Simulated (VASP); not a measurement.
# Nb2SnSe (P-6m2) in VASP: further runs, part 2 of 2

VASP 6.6.1.

## Step 3: Single point, PBE

This run uses another cell than the first one, of 19.35 Å³/atom.

File INCAR:

```
PREC = Accurate ; ENCUT = 500
EDIFF = 1E-6 ; ISMEAR = 0
SIGMA = 0.15 ; LREAL = F
LASPH = T ; NELM = 120
ALGO = Normal ; ISIF = 2
LWAVE = F ; LCHARG = F
GGA = PE ; NBANDS = 31
GGA_COMPAT = F
```

File KPOINTS:

```
Automatic mesh
0
Gamma
  4 4 3
```

File POSCAR:

```
Nb2SnSe
1.0
    3.4020088507      0.0000000000      0.0000000000
   -1.7010044253      2.9462260886      0.0000000000
    0.0000000000      0.0000000000      7.7230445539
Nb Sn Se
2 1 1
Direct
    0.3333333333      0.6666666667      0.7269685724
    0.3333333333      0.6666666667      0.2730314276
    0.6666666667      0.3333333333      0.0000000000
    0.0000000000      0.0000000000      0.5000000000
```

Potentials or basis: VASP PAW PBE potentials, release 64 (Nb_sv, Sn_d, Se).

Run with:

```bash
cat potpaw_PBE.64/Nb_sv/POTCAR potpaw_PBE.64/Sn_d/POTCAR potpaw_PBE.64/Se/POTCAR > POTCAR
mpirun -np 1 vasp_std > vasp.out
```

OUTCAR:

```text
PREC = Accurate
   ENCUT = 500
   EDIFF = 1E-6
   ISMEAR = 0
   LREAL = F
   LASPH = T
   NELM = 120
   ISIF = 2
   GGA = PE

 ion  position               nearest neighbor table
   1  0.333  0.667  0.727-   4 2.63   4 2.63   4 2.63   3 2.88   3 2.88   3 2.88
   2  0.333  0.667  0.273-   4 2.63   4 2.63   4 2.63   3 2.88   3 2.88   3 2.88
   3  0.667  0.333  0.000-   1 2.88   2 2.88   1 2.88   2 2.88   1 2.88   2 2.88
   4  0.000  0.000  0.500-   1 2.63   2 2.63   1 2.63   2 2.63   1 2.63   2 2.63

  LATTYP: Found a hexagonal cell.
 ALAT       =     3.4020088507
 C/A-ratio  =     2.2701424049

  Lattice vectors:

 A1 = (   3.4020088507,   0.0000000000,   0.0000000000)
 A2 = (  -1.7010044253,   2.9462260886,   0.0000000000)
 A3 = (   0.0000000000,   0.0000000000,   7.7230445539)

Analysis of symmetry for initial positions (statically):
=====================================================================
 Subroutine PRICEL returns:
 Original cell was already a primitive cell.

 Routine SETGRP: Setting up the symmetry group for a
 hexagonal supercell.
[... 151 lines left out ...]
  free energy    TOTEN  =       -28.95178688 eV

  energy without entropy =      -28.91543757  energy(sigma->0) =      -28.93361223

 E-fermi :  10.4256     XC(G=0): -11.7281

 val. band max:       10.4149938432   @ k =   0.2500   0.2500   0.0000
 cond. band min:      10.4292887219   @ k =   0.2500   0.0000   0.0000
 fundamental gap:      0.0142948787
 Fermi energy:        10.4255537404

 k-point     1 :       0.0000    0.0000    0.0000
  band No.  band energies     occupation
      1     -44.9148      2.00000
      2     -44.9088      2.00000
      3     -21.1969      2.00000
      4     -21.0723      2.00000
      5     -20.8360      2.00000
      6     -20.8360      2.00000
[... 261 lines left out ...]
     30      14.2209      0.00000
     31      14.9706      0.00000

------------------------ aborting loop because EDIFF is reached ----------------------------------------

  FORCE on cell =-STRESS in cart. coord.  units (eV):
  Direction    XX          YY          ZZ          XY          YZ          ZX
  --------------------------------------------------------------------------------------
  -------------------------------------------------------------------------------------
  Total       -0.1155807     -0.1155807     -0.0153341     -0.0000000      0.0000000     -0.0000000
  in kB       -2.3922453     -2.3922453     -0.3173794     -0.0000000      0.0000000     -0.0000000
  external PRESSURE =      -1.7006233 kB  Pullay stress =       0.0000000 kB

 VOLUME and BASIS-vectors are now :
 -----------------------------------------------------------------------------
  energy-cutoff  :      500.00
  volume of cell :       77.41
      direct lattice vectors                 reciprocal lattice vectors
     3.402008851  0.000000000  0.000000000     0.293943974  0.169708632  0.000000000
    -1.701004425  2.946226089  0.000000000     0.000000000  0.339417265  0.000000000
     0.000000000  0.000000000  7.723044554     0.000000000  0.000000000  0.129482614

 POSITION                                       TOTAL-FORCE (eV/Angst)
 -----------------------------------------------------------------------------------
     -0.00000      1.96415      5.61441         0.000000     -0.000000      0.044186
     -0.00000      1.96415      2.10863        -0.000000     -0.000000     -0.044186
      1.70100      0.98208      0.00000         0.000000      0.000000      0.000000
      0.00000      0.00000      3.86152        -0.000000     -0.000000      0.000000
 -----------------------------------------------------------------------------------
    total drift:                                0.000000     -0.000000     -0.000000

  FREE ENERGIE OF THE ION-ELECTRON SYSTEM (eV)
  ---------------------------------------------------
  free  energy   TOTEN  =       -28.9517868825 eV

  energy  without entropy=      -28.9154375682  energy(sigma->0) =      -28.93361223
```

Run time: 47 s. Hardware: 1 thread of Intel Xeon 8259CL, shared host; peak memory 0.2 GiB.

What came out:

```
Free energy            : -28.9518 eV
Pressure               : -0.2 GPa
Largest force          : 0.044 eV/Å
Band gap on the k mesh : zero (bands 23 and 24 overlap by 0.47 eV)
```

Forces on the atoms (eV/Å):
```
Nb   0.000  0.000  0.044
Nb   0.000  0.000 -0.044
Sn   0.000  0.000  0.000
Se   0.000  0.000  0.000
```

Stress tensor (GPa, compression positive):
```
-0.24  0.00  0.00
 0.00 -0.24  0.00
 0.00  0.00 -0.03
```

Caveat: the k points lie up to 0.53 Å⁻¹ apart; spin-orbit coupling is left out, which moves the levels of the heavy elements.

## Step 4: Single point, PBE

This run uses another cell than the first one, of 19.35 Å³/atom.

File INCAR:

```
SYSTEM = Nb2SnSe
PREC     = Accurate       ! precision mode
ENCUT    = 500            ! plane-wave cutoff, eV
EDIFF    = 1E-6           ! SCF threshold, eV
ISMEAR   = 0              ! smearing method
SIGMA    = 0.1            ! smearing width, eV
LREAL    = .FALSE.        ! projectors in reciprocal space
LASPH    = .TRUE.         ! aspherical terms in the spheres
NELM     = 120            ! most SCF steps
ALGO     = Normal         ! electronic algorithm
ISIF     = 2              ! what is computed and relaxed
LWAVE    = .FALSE.        ! write WAVECAR
LCHARG   = .TRUE.         ! write CHGCAR
GGA      = PE             ! functional
LELF     = .TRUE.         ! ELF
LVHAR    = .TRUE.       
NBANDS   = 31             ! bands
GGA_COMPAT= .FALSE.
```

File KPOINTS:

```
Automatic mesh
0
G
  6 6 2
  0 0 0
```

POSCAR is that of step 3.

Potentials or basis: VASP PAW PBE potentials, release 64 (Nb_sv, Sn_d, Se).

Run with:

```bash
cat potpaw_PBE.64/Nb_sv/POTCAR potpaw_PBE.64/Sn_d/POTCAR potpaw_PBE.64/Se/POTCAR > POTCAR
mpirun -np 1 vasp_std > vasp.out
```

OUTCAR:

```text
SYSTEM = Nb2SnSe
   PREC = Accurate
   ENCUT = 500
   EDIFF = 1E-6
   ISMEAR = 0
   LREAL = .FALSE.
   LASPH = .TRUE.
   NELM = 120
   ISIF = 2
   GGA = PE

 ion  position               nearest neighbor table
   1  0.333  0.667  0.727-   4 2.63   4 2.63   4 2.63   3 2.88   3 2.88   3 2.88
   2  0.333  0.667  0.273-   4 2.63   4 2.63   4 2.63   3 2.88   3 2.88   3 2.88
   3  0.667  0.333  0.000-   1 2.88   2 2.88   1 2.88   2 2.88   1 2.88   2 2.88
   4  0.000  0.000  0.500-   1 2.63   2 2.63   1 2.63   2 2.63   1 2.63   2 2.63

  LATTYP: Found a hexagonal cell.
 ALAT       =     3.4020088507
[... 663 lines left out ...]
  --------------------------------------------------------------------------------------
  -------------------------------------------------------------------------------------
  Total       -0.4889480     -0.4889480      0.4876207     -0.0000000      0.0000000     -0.0000000
  in kB      -10.1200637    -10.1200637     10.0925916     -0.0000000      0.0000000     -0.0000000
  external PRESSURE =      -3.3825119 kB  Pullay stress =       0.0000000 kB

 VOLUME and BASIS-vectors are now :
 -----------------------------------------------------------------------------
  energy-cutoff  :      500.00
  volume of cell :       77.41
      direct lattice vectors                 reciprocal lattice vectors
     3.402008851  0.000000000  0.000000000     0.293943974  0.169708632  0.000000000
    -1.701004425  2.946226089  0.000000000     0.000000000  0.339417265  0.000000000
     0.000000000  0.000000000  7.723044554     0.000000000  0.000000000  0.129482614

 POSITION                                       TOTAL-FORCE (eV/Angst)
 -----------------------------------------------------------------------------------
     -0.00000      1.96415      5.61441         0.000000      0.000000     -0.320579
     -0.00000      1.96415      2.10863         0.000000      0.000000      0.320579
      1.70100      0.98208      0.00000        -0.000000      0.000000      0.000000
      0.00000      0.00000      3.86152         0.000000     -0.000000      0.000000
 -----------------------------------------------------------------------------------
    total drift:                                0.000000     -0.000000     -0.000000

  FREE ENERGIE OF THE ION-ELECTRON SYSTEM (eV)
  ---------------------------------------------------
  free  energy   TOTEN  =       -28.9779311867 eV

  energy  without entropy=      -28.9539588830  energy(sigma->0) =      -28.96594503
```

stdout:

```text
POSCAR found type information on POSCAR NbSnSe
 POSCAR found :  3 types and       4 ions
 scaLAPACK will be used
 LDA part: xc-table for (Slater+PW92), standard interpolation
 POSCAR, INCAR and KPOINTS ok, starting setup
 FFT: planning ... GRIDC
 FFT: planning ... GRID_SOFT
 FFT: planning ... GRID
 WAVECAR not read
 entering main loop
```

Wall time 86 s (1 thread of Intel Xeon 8259CL, shared host); peak memory 0.21 GiB.

Results:

| Item | Value |
| --- | --- |
| Free energy | -28.9779 eV |
| Pressure | -0.3 GPa |
| Largest force | 0.321 eV/Å |
| Band gap on the k mesh | zero (bands 23 and 24 overlap by 0.86 eV) |

Forces on the atoms (eV/Å):
```
Nb   0.000  0.000 -0.321
Nb   0.000  0.000  0.321
Sn   0.000  0.000  0.000
Se   0.000  0.000  0.000
```

Stress tensor (GPa, compression positive):
```
-1.01  0.00  0.00
 0.00 -1.01  0.00
 0.00  0.00  1.01
```

Caveat: the k points lie up to 0.41 Å⁻¹ apart, too coarse for converged energies and pressures of a metal; spin-orbit coupling is left out, which moves the levels of the heavy elements.

## Step 5: Summary

| cell | k mesh | smearing | gap on the mesh (eV) | pressure (GPa) | largest force (eV/Å) |
| --- | --- | --- | --- | --- | --- |
| a = 3.422, b = 3.422, c = 7.656 Å, angles 90.0, 90.0, 120.0°, 4 atoms, atomic positions A | 4 × 4 × 3 | gaussian 0.15 eV | none | -0.3 | 0.04 |
| a = 3.402, b = 3.402, c = 7.723 Å, angles 90.0, 90.0, 120.0°, 4 atoms, atomic positions B | 4 × 4 × 3 | gaussian 0.15 eV | none | -0.2 | 0.04 |
| a = 3.402, b = 3.402, c = 7.723 Å, angles 90.0, 90.0, 120.0°, 4 atoms, atomic positions B | 6 × 6 × 2 | gaussian 0.1 eV | none | -0.3 | 0.32 |

Alike in all rows: task single point; level PBE; potentials or basis VASP PAW PBE potentials, release 64 (Nb_sv, Sn_d, Se); no spin polarisation; cutoff (eV) 500.

Caveats: all runs use coarse meshes; spin-orbit coupling is left out, which moves the levels of the heavy elements.

Absolute energies hang on the potentials; compare differences alone.

The gap in the log of VASP goes by the Fermi energy; the results here count the filled bands.